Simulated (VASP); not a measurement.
Here is a VASP 6.6.1 calculation.

Contents of INCAR:

```
PREC = Accurate
ENCUT = 520
EDIFF = 1E-6
ISMEAR = 0
SIGMA = 0.15
LREAL = False
LASPH = True
NELM = 60
ALGO = Fast
ISIF = 2
LWAVE = False
LCHARG = True
GGA = CA
LELF = True
LVHAR = True
NBANDS = 12
```

The input KPOINTS:

```
Automatic mesh
0
Gamma
  22 22 22
```

File POSCAR:

```
Ti
1.0
    0.0000000000      2.3344400728      1.5867189175
    2.3344400728      0.0000000000      1.5867189175
    2.3344400728      2.3344400728      0.0000000000
Ti
1
Direct
    0.0000000000      0.0000000000      0.0000000000
```

Potentials or basis: VASP PAW LDA potentials, release 64 (Ti_sv).

Run with:

```console
$ cat potpaw_LDA.64/Ti_sv/POTCAR > POTCAR
$ mpirun -np 1 vasp_std > vasp.out
```

(1) Estimate the band gap on the k mesh.

(2) Predict the pressure.

Results:

(1) zero (bands 6 and 7 overlap by 1.59 eV).

(2) -9.0 GPa.

Caveat: the cell stands under tension.

Timing: the LDA single point behind this took 2.5 min on one MPI rank of Intel Xeon Platinum 8559C (Emerald Rapids). The host was shared, so the time is rough.
